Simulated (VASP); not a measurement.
# SnTe (Fm-3m) in VASP: a series of runs

SnTe is run at these levels: PBEsol; tasks: single point, relaxation of cell and atoms.

All numbers are computed with VASP 6.6.1; they aren't measurements. Logs are shortened: lines on timing, memory, paths and dates and some standing lists are left out, and cuts for length are marked.

## Step 1: The cell of the first run

The structure is cubic, space group Fm-3m (No. 225). Conventional cell: a = 6.140 Å, b = 6.140 Å, c = 6.140 Å, α = 90.00°, β = 90.00°, γ = 90.00°. Sn (site symmetry m-3m) has 6 Te at 3.07 Å within 4.0 Å. Within 4.0 Å of Te (site symmetry m-3m) lie 6 Sn at 3.07 Å.

## Step 2: Single point, PBEsol

INCAR reads:

```
SYSTEM = SnTe
PREC = Accurate
ENCUT = 500
EDIFF = 1E-6
ISMEAR = 0
SIGMA = 0.01
LREAL = .False.
LASPH = .True.
NELM = 120
ALGO = Normal
ISIF = 2
LWAVE = .False.
LCHARG = .False.
GGA = PS
NBANDS = 17
GGA_COMPAT = .False.
```

KPOINTS reads:

```
Automatic mesh
0
Gamma
  10 10 10
  0 0 0
```

POSCAR reads:

```
SnTe
1.0
    3.0699079444      3.0699079444      0.0000000000
   -3.0699079444      3.0699079444      0.0000000000
    0.0000000000      3.0699079444      3.0699079444
Sn Te
1 1
Direct
    0.0000000000      0.0000000000      0.0000000000
    0.5000000000      0.5000000000      0.0000000000
```

Potentials or basis: VASP PAW PBE potentials, release 64 (Sn_d, Te).

Command:

```bash
> cat potpaw_PBE.64/Sn_d/POTCAR potpaw_PBE.64/Te/POTCAR > POTCAR
> mpirun -np 1 vasp_std > vasp.out
```

OUTCAR:

```text
SYSTEM = SnTe
   PREC = Accurate
   ENCUT = 500
   EDIFF = 1E-6
   ISMEAR = 0
   LREAL = .False.
   LASPH = .True.
   NELM = 120
   ISIF = 2
   GGA = PS

 ion  position               nearest neighbor table
   1  0.000  0.000  0.000-   2 3.07   2 3.07   2 3.07   2 3.07   2 3.07   2 3.07
   2  0.500  0.500  0.000-   1 3.07   1 3.07   1 3.07   1 3.07   1 3.07   1 3.07

  LATTYP: Found a face centered cubic cell.
 ALAT       =     6.1398158888

  Lattice vectors:

 A1 = (   0.0000000000,   3.0699079444,   3.0699079444)
 A2 = (   3.0699079444,   0.0000000000,   3.0699079444)
 A3 = (   3.0699079444,   3.0699079444,   0.0000000000)

Analysis of symmetry for initial positions (statically):
=====================================================================
 Subroutine PRICEL returns:
 Original cell was already a primitive cell.

 Routine SETGRP: Setting up the symmetry group for a
 face centered cubic supercell.

 Subroutine GETGRP returns: Found 48 space group operations
 (whereof 48 operations were pure point group operations)
 out of a pool of 48 trial point group operations.

The static configuration has the point symmetry O_h .

Analysis of symmetry for dynamics (positions and initial velocities):
=====================================================================
 Subroutine PRICEL returns:
 Original cell was already a primitive cell.

 Routine SETGRP: Setting up the symmetry group for a
 face centered cubic supercell.

 Subroutine GETGRP returns: Found 48 space group operations
 (whereof 48 operations were pure point group operations)
 out of a pool of 48 trial point group operations.

The dynamic configuration has the point symmetry O_h .

 Subroutine INISYM returns: Found 48 space group operations
 (whereof 48 operations are pure point group operations),
 and found     1 'primitive' translations

----------------------------------------------------------------------------------------

                                     Primitive cell

  volume of cell :      57.8637

  direct lattice vectors                    reciprocal lattice vectors
     3.069907944  3.069907944  0.000000000     0.162871333  0.162871333 -0.162871333
    -3.069907944  3.069907944  0.000000000    -0.162871333  0.162871333 -0.162871333
     0.000000000  3.069907944  3.069907944     0.000000000  0.000000000  0.325742667

  length of vectors
     4.341505450  4.341505450  4.341505450     0.282101424  0.282101424  0.325742667

  position of ions in fractional coordinates (direct lattice)
     0.000000000  0.000000000  0.000000000
     0.500000000  0.500000000  0.000000000

  ion indices of the primitive-cell ions
   primitive index   ion index
                 1           1
                 2           2

----------------------------------------------------------------------------------------

 KPOINTS: Automatic mesh

Automatic generation of k-mesh.
 Grid dimensions read from file:
 generate k-points for:   10   10   10

 Generating k-lattice:

  Cartesian coordinates                     Fractional coordinates (reciprocal lattice)
     0.016287133  0.016287133 -0.016287133     0.100000000  0.000000000  0.000000000
    -0.016287133  0.016287133 -0.016287133     0.000000000  0.100000000  0.000000000
     0.000000000  0.000000000  0.032574267     0.000000000  0.000000000  0.100000000

  Length of vectors
     0.028210142  0.028210142  0.032574267

  Shift w.r.t. Gamma in fractional coordinates (k-lattice)
     0.000000000  0.000000000  0.000000000

 Subroutine IBZKPT returns following result:
 ===========================================

 Found     47 irreducible k-points:

 Following reciprocal coordinates:
            Coordinates               Weight
  0.000000  0.000000  0.000000      1.000000
  0.100000  0.000000  0.000000      8.000000
  0.200000  0.000000  0.000000      8.000000
  0.300000  0.000000  0.000000      8.000000
  0.400000  0.000000  0.000000      8.000000
  0.500000  0.000000  0.000000      4.000000
[... 16 lines left out ...]
  0.300000  0.300000  0.000000     12.000000
  0.400000  0.300000  0.000000     24.000000
 [... further k-points ...]
   k-points           NKPTS =     47   k-points in BZ     NKDIM =     47   number of bands    NBANDS=     17
   number of dos      NEDOS =    301   number of ions     NIONS =      2
   total plane-waves  NPLWV =  32768
   dimension x,y,z NGX =    32 NGY =   32 NGZ =   32
   dimension x,y,z NGXF=    64 NGYF=   64 NGZF=   64
   ions per type =               1   1
   NGX,Y,Z   is equivalent  to a cutoff of  12.25, 12.25, 12.25 a.u.
   NGXF,Y,Z  is equivalent  to a cutoff of  24.51, 24.51, 24.51 a.u.
 SYSTEM =  SnTe
   PREC   = accura    normal or accurate (medium, high low for compatibility)
   ISTART =      0    job   : 0-new  1-cont  2-samecut
   ICHARG =      2    charge: 1-file 2-atom 10-const
   ISPIN  =      1    spin polarized calculation?
   LNONCOLLINEAR =      F non collinear calculations
   LSORBIT =      F    spin-orbit coupling
   LASPH  =      T    aspherical Exc in radial PAW
   ENCUT  =  500.0 eV  36.75 Ry    6.06 a.u.   7.92  7.92  7.92*2*pi/ulx,y,z
   NELM   =    120;   NELMIN=  2; NELMDL= -5     # of ELM steps
   EDIFF  = 0.1E-05   stopping-criterion for ELM
   LREAL  =      F    real-space projection
   EDIFFG = 0.1E-04   stopping-criterion for IOM
   NSW    =      0    number of steps for IOM
   IBRION =     -1    ionic relax: 0-MD 1-quasi-New 2-CG
   NFREE  =      0    steps in history (QN), initial steepest desc. (CG)
   ISIF   =      2    stress and relaxation
   ISYM   =      2    0-nonsym 1-usesym 2-fastsym
   POTIM  = 0.5000    time-step for ionic-motion
   TEBEG  =    0.0;   TEEND  =   0.0 temperature during run
   PSTRESS=    0.0 pullay stress
   NELECT =      20.0000    total number of electrons
   NUPDOWN=      -1.0000    fix difference up-down
   EMIN   =  10.00;   EMAX   =-10.00  energy-range for DOS
   EFERMI =   0.00;   METHOD = LEGACY
   ISMEAR =     0;   SIGMA  =   0.01  broadening in eV -4-tet -1-fermi 0-gaus
   EFERMI_NEDOS =   21; number of points for ismear=-14 and -15
   IALGO  =     38    algorithm
   IMIX   =      4    mixing-type and parameters
     AMIX     =   0.40;   BMIX     =  1.00
     AMIX_MAG =   1.60;   BMIX_MAG =  1.00
  volume/ion in A,a.u.               =      28.93       195.24
  Fermi-wavevector in a.u.,A,eV,Ry     =   1.148902  2.171109 17.959347  1.319975
  Thomas-Fermi vector in A             =   2.285574
   LORBIT       =      0    0 simple, 1 ext, 2 COOP (PROOUT), +10 PAW based schemes
   GGA     = PS    functional components
   LHFCALC =     F    Hartree Fock is set to
   AEXX    =    0.0000 exact exchange contribution
   IVDW    =     0    specifies the selected vdW correction
   LEPSILON=     F    determine dielectric tensor
   LRPA    =     F    only Hartree local field effects (RPA)
 non-spin polarized calculation
 Gauss-broadening in eV      SIGMA  =   0.01
  energy-cutoff  :      500.00
  volume of cell :       57.86
 maximum number of plane-waves:      1479
   NGX = 15   NGY = 15   NGZ = 15

 number of electron      19.9999991 magnetization

 Free energy of the ion-electron system (eV)
  ---------------------------------------------------
  ext. energy  EPLUGINS =         0.00000000
  ---------------------------------------------------
  free energy    TOTEN  =        -8.28765972 eV

  energy without entropy =       -8.28765972  energy(sigma->0) =       -8.28765972

 E-fermi :   7.7702     XC(G=0): -10.0034

 val. band max:        7.7173557579   @ k =   0.5000   0.0000   0.0000
 cond. band min:       8.0367110206   @ k =   0.5000   0.0000   0.0000
 fundamental gap:      0.3193552627
 Fermi energy:         7.7702019826

 k-point     1 :       0.0000    0.0000    0.0000
  band No.  band energies     occupation
      1     -14.0111      2.00000
      2     -14.0111      2.00000
      3     -13.9991      2.00000
      4     -13.9991      2.00000
      5     -13.9991      2.00000
      6      -5.6100      2.00000
[... 9 lines left out ...]
     16      12.3927      0.00000
     17      14.2903      0.00000

 k-point     2 :       0.1000    0.0000    0.0000
  band No.  band energies     occupation
      1     -14.0117      2.00000
      2     -14.0117      2.00000
      3     -13.9989      2.00000
      4     -13.9984      2.00000
      5     -13.9984      2.00000
      6      -5.5149      2.00000
[... 9 lines left out ...]
     16      12.6204      0.00000
     17      15.1123      0.00000

 k-point     3 :       0.2000    0.0000    0.0000
  band No.  band energies     occupation
      1     -14.0136      2.00000
      2     -14.0136      2.00000
      3     -13.9985      2.00000
      4     -13.9961      2.00000
      5     -13.9961      2.00000
      6      -5.2380      2.00000
[... 9 lines left out ...]
     16      13.2409      0.00000
     17      16.9141      0.00000

 k-point     4 :       0.3000    0.0000    0.0000
  band No.  band energies     occupation
      1     -14.0161      2.00000
      2     -14.0161      2.00000
      3     -13.9979      2.00000
      4     -13.9929      2.00000
      5     -13.9929      2.00000
      6      -4.8147      2.00000
[... 9 lines left out ...]
     16      14.2138      0.00000
     17      18.8781      0.00000

 k-point     5 :       0.4000    0.0000    0.0000
  band No.  band energies     occupation
      1     -14.0183      2.00000
      2     -14.0183      2.00000
      3     -13.9974      2.00000
      4     -13.9903      2.00000
      5     -13.9903      2.00000
      6      -4.3493      2.00000
[... 9 lines left out ...]
     16      15.4897      0.00000
     17      18.1369      0.00000

 k-point     6 :       0.5000    0.0000    0.0000
  band No.  band energies     occupation
      1     -14.0191      2.00000
      2     -14.0191      2.00000
      3     -13.9973      2.00000
      4     -13.9893      2.00000
      5     -13.9893      2.00000
      6      -4.1125      2.00000
[... 9 lines left out ...]
     16      16.7348      0.00000
     17      16.8356      0.00000

 k-point     7 :       0.1000    0.1000    0.0000
  band No.  band energies     occupation
      1     -14.0137      2.00000
      2     -14.0118      2.00000
      3     -13.9989      2.00000
      4     -13.9976      2.00000
      5     -13.9964      2.00000
      6      -5.3590      2.00000
[... 9 lines left out ...]
     16      13.5431      0.00000
     17      15.3018      0.00000

 k-point     8 :       0.2000    0.1000    0.0000
  band No.  band energies     occupation
      1     -14.0159      2.00000
      2     -14.0137      2.00000
      3     -13.9982      2.00000
      4     -13.9954      2.00000
      5     -13.9937      2.00000
      6      -5.0316      2.00000
[... 9 lines left out ...]
     16      14.6898      0.00000
     17      16.2595      0.00000
[... 203 lines left out ...]
      1     -14.0254      2.00000
      2     -14.0137      2.00000
      3     -13.9975      2.00000
      4     -13.9903      2.00000
      5     -13.9876      2.00000
      6      -4.0089      2.00000
[... 9 lines left out ...]
     16      16.8766      0.00000
     17      17.6904      0.00000

 k-point    20 :      -0.4000    0.2000    0.0000
  band No.  band energies     occupation
      1     -14.0254      2.00000
      2     -14.0109      2.00000
      3     -13.9999      2.00000
      4     -13.9904      2.00000
      5     -13.9887      2.00000
      6      -4.3850      2.00000
[... 9 lines left out ...]
     16      16.5892      0.00000
     17      17.7209      0.00000

 k-point    21 :      -0.3000    0.2000    0.0000
  band No.  band energies     occupation
      1     -14.0232      2.00000
      2     -14.0089      2.00000
      3     -14.0013      2.00000
      4     -13.9918      2.00000
      5     -13.9912      2.00000
      6      -4.8024      2.00000
[... 9 lines left out ...]
     16      15.4094      0.00000
     17      16.2280      0.00000

 k-point    22 :      -0.2000    0.2000    0.0000
  band No.  band energies     occupation
      1     -14.0196      2.00000
      2     -14.0088      2.00000
      3     -14.0011      2.00000
      4     -13.9940      2.00000
      5     -13.9940      2.00000
      6      -5.1153      2.00000
[... 9 lines left out ...]
     16      14.5148      0.00000
     17      15.2122      0.00000

 k-point    23 :       0.3000    0.3000    0.0000
  band No.  band energies     occupation
      1     -14.0244      2.00000
      2     -14.0152      2.00000
      3     -13.9940      2.00000
      4     -13.9922      2.00000
      5     -13.9887      2.00000
      6      -3.9065      2.00000
[... 9 lines left out ...]
     16      14.8251      0.00000
     17      17.5008      0.00000

 k-point    24 :       0.4000    0.3000    0.0000
  band No.  band energies     occupation
      1     -14.0289      2.00000
      2     -14.0121      2.00000
      3     -13.9975      2.00000
      4     -13.9893      2.00000
      5     -13.9867      2.00000
      6      -3.7478      2.00000
[... 9 lines left out ...]
     16      15.8567      0.00000
     17      18.6351      0.00000

 [... further k-points ...]

------------------------ aborting loop because EDIFF is reached ----------------------------------------

  FORCE on cell =-STRESS in cart. coord.  units (eV):
  Direction    XX          YY          ZZ          XY          YZ          ZX
  --------------------------------------------------------------------------------------
  -------------------------------------------------------------------------------------
  Total        1.4427357      1.4427357      1.4427357     -0.0000000     -0.0000000      0.0000000
  in kB       39.9476552     39.9476552     39.9476552     -0.0000000     -0.0000000      0.0000000
  external PRESSURE =      39.9476552 kB  Pullay stress =       0.0000000 kB

 VOLUME and BASIS-vectors are now :
 -----------------------------------------------------------------------------
  energy-cutoff  :      500.00
  volume of cell :       57.86
      direct lattice vectors                 reciprocal lattice vectors
     3.069907944  3.069907944  0.000000000     0.162871333  0.162871333 -0.162871333
    -3.069907944  3.069907944  0.000000000    -0.162871333  0.162871333 -0.162871333
     0.000000000  3.069907944  3.069907944     0.000000000  0.000000000  0.325742667

 POSITION                                       TOTAL-FORCE (eV/Angst)
 -----------------------------------------------------------------------------------
      0.00000      0.00000      0.00000        -0.000000      0.000000      0.000000
      0.00000      3.06991      0.00000         0.000000     -0.000000      0.000000
 -----------------------------------------------------------------------------------
    total drift:                                0.000000     -0.000000     -0.000000

  FREE ENERGIE OF THE ION-ELECTRON SYSTEM (eV)
  ---------------------------------------------------
  free  energy   TOTEN  =        -8.2876597216 eV

  energy  without entropy=       -8.2876597216  energy(sigma->0) =       -8.28765972
```

Run time: 33 s. Hardware: 1 thread of Intel Xeon (Emerald Rapids), shared host; peak memory 0.2 GiB.

Results:

- Free energy: -8.2877 eV
- Pressure: 4.0 GPa
- Band gap on the k mesh: 0.32 eV

Caveat: the cell stands under pressure; semilocal functionals underestimate gaps, and a narrow one can read as zero; the PAW data sets were made with another functional, which shifts forces and pressure a little; spin-orbit coupling is left out, which moves the levels of the heavy elements.

[end of part 1 of 3]
